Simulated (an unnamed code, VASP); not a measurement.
## Two plane-wave programs on SiC

```
Si C
1.0
     1.53926   -2.66608    0.00000
     1.53926    2.66608    0.00000
     0.00000    0.00000   15.10642
Si C
6 6
Direct
  0.16667 0.83333 0.85770
  0.83333 0.16667 0.35770
  0.50000 0.50000 0.52449
  0.50000 0.50000 0.02449
  0.83333 0.16667 0.69122
  0.16667 0.83333 0.19122
  0.50000 0.50000 0.64984
  0.50000 0.50000 0.14984
  0.16667 0.83333 0.98268
  0.83333 0.16667 0.48268
  0.83333 0.16667 0.81621
  0.16667 0.83333 0.31621
```

Alike in both runs: functional r2SCAN; k mesh 8 × 8 × 2; no spin polarisation.

The unnamed code relaxed the structure, and its values are those at the end. VASP's run is a single point on that final structure, the one shown.

|  | VASP | unnamed code |
| --- | --- | --- |
| version | VASP 6.6.1 | unnamed code |
| potentials or method | VASP PAW PBE potentials, release 64 (Si, C) | scalar-relativistic, plane waves, PAW |
| plane-wave cutoff (eV) | 520 | 500 |
| occupations | gaussian, width 0.01 eV | fixed |
| valence electrons in the cell | 48 | 48 |

The unnamed code gave:

| Property | Result |
| --- | --- |
| pressure (GPa) | 0.0 |

**Question.** What did VASP give for the same quantities?

**Answer.** Pressure (GPa): -0.2.

VASP's potentials were made for PBE, not for r2SCAN.

Cost of the runs:

- unnamed code: 62 s of wall time on 2 threads of an Intel Xeon at 2.3 GHz, started by `dft run input.yaml --threads 2 --pin off --max-ram 8192MiB --backend cpu --events-out ev --progress --plain --runs-dir out`.

Each time is that of a single run on a host shared with other jobs, which can slow it. The unnamed code's time covers its whole relaxation, of 6 steps. The unnamed code was a development build. These times show the scale of the cost.
